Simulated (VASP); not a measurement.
Write the native input for VASP 6.6.1 that does the following.

* Task: single point
* Functional: LDA
* Potentials or basis: VASP PAW LDA potentials, release 64 (W_sv)
* Cutoff: 520 eV
* k mesh: 22 × 22 × 22
* Occupations: gaussian, width 0.15 eV
* Spin: no spin polarisation
* Dipole correction: no
* Further INCAR settings: ALGO = Fast; EDIFF = 1e-06; NBANDS = 13

The structure of W lies in POSCAR:

```
W
1.0
    0.0000000000      2.0421916902      1.9396736674
    2.0421916902      0.0000000000      1.9396736674
    2.0421916902      2.0421916902      0.0000000000
W
1
Direct
    0.0000000000      0.0000000000      0.0000000000
```

These files were run (other wordings do the same):

INCAR

```
ALGO = Fast ; EDIFF = 1E-6
ENCUT = 520 ; GGA = CA
ISIF = 2 ; ISMEAR = 0
LASPH = True ; LCHARG = True
LELF = True ; LREAL = False
LVHAR = True ; LWAVE = False
NBANDS = 13 ; NELM = 100
PREC = Accurate ; SIGMA = 0.15
```

KPOINTS

```
k-points
0
Gamma
  22 22 22
```

Potentials or basis: VASP PAW LDA potentials, release 64 (W_sv).

The run is started by

```sh
$ cat potpaw_LDA.64/W_sv/POTCAR > POTCAR
$ mpirun -np 1 vasp_std > vasp.out
```

Results of the run:

```yaml
Pressure: -7.8 GPa
Band_gap_on_the_k_mesh: zero (bands 7 and 8 overlap by 4.49 eV)
```

Caveat: the stress differs along the axes, from -18 to -3 GPa; spin-orbit coupling is left out, which moves the levels of the heavy elements.

It took 100 s on 1 thread of Intel(R) Xeon(R) Platinum 8488C (Sapphire Rapids) (shared host), peak memory 0.27 GiB.
